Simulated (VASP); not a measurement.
Here is a VASP 6.6.1 calculation.

Contents of INCAR:

```
PREC = Accurate ; ENCUT = 520
EDIFF = 1E-6 ; ISMEAR = 0
SIGMA = 0.1 ; LREAL = F
LASPH = T ; NELM = 100
ALGO = Fast ; ISIF = 2
LWAVE = F ; LCHARG = F
GGA = PE ; NBANDS = 35
```

Contents of KPOINTS:

```
regular mesh
0
Gamma
  8 8 8
```

POSCAR

```
Ca2Se
1.0
   -3.5037823884      3.5037823884      3.6628224008
    3.5037823884     -3.5037823884      3.6628224008
    3.5037823884      3.5037823884     -3.6628224008
Ca Se
4 2
Direct
    0.1912303338      0.6912303338      0.8824606676
    0.6912303338      0.8087696662      0.5000000000
    0.8087696662      0.3087696662      0.1175393324
    0.3087696662      0.1912303338      0.5000000000
    0.7500000000      0.7500000000      0.0000000000
    0.2500000000      0.2500000000      0.0000000000
```

Potentials or basis: VASP PAW PBE potentials, release 64 (Ca_sv, Se).

Run with:

```console
$ cat potpaw_PBE.64/Ca_sv/POTCAR potpaw_PBE.64/Se/POTCAR > POTCAR
$ mpirun -np 1 vasp_std > vasp.out
```

**Question.** What does it give for the band gap on the k mesh?

**Answer.** Zero (bands 26 and 27 overlap by 0.11 eV).

**Question.** Predict the pressure.

**Answer.** 0.1 GPa.

Forces on the atoms (eV/Å):
```
Ca  -0.002 -0.002  0.000
Ca   0.002 -0.002  0.000
Ca   0.002  0.002  0.000
Ca  -0.002  0.002  0.000
Se   0.000  0.000  0.000
Se   0.000  0.000  0.000
```

Caveat: semilocal functionals underestimate gaps, so a narrow gap can read as zero.

The PBE single point behind this (6 atoms in its input) took 12 min of wall time on one MPI rank of Intel Xeon Platinum 8488C (Sapphire Rapids). The host was shared with other jobs, which can slow a run.
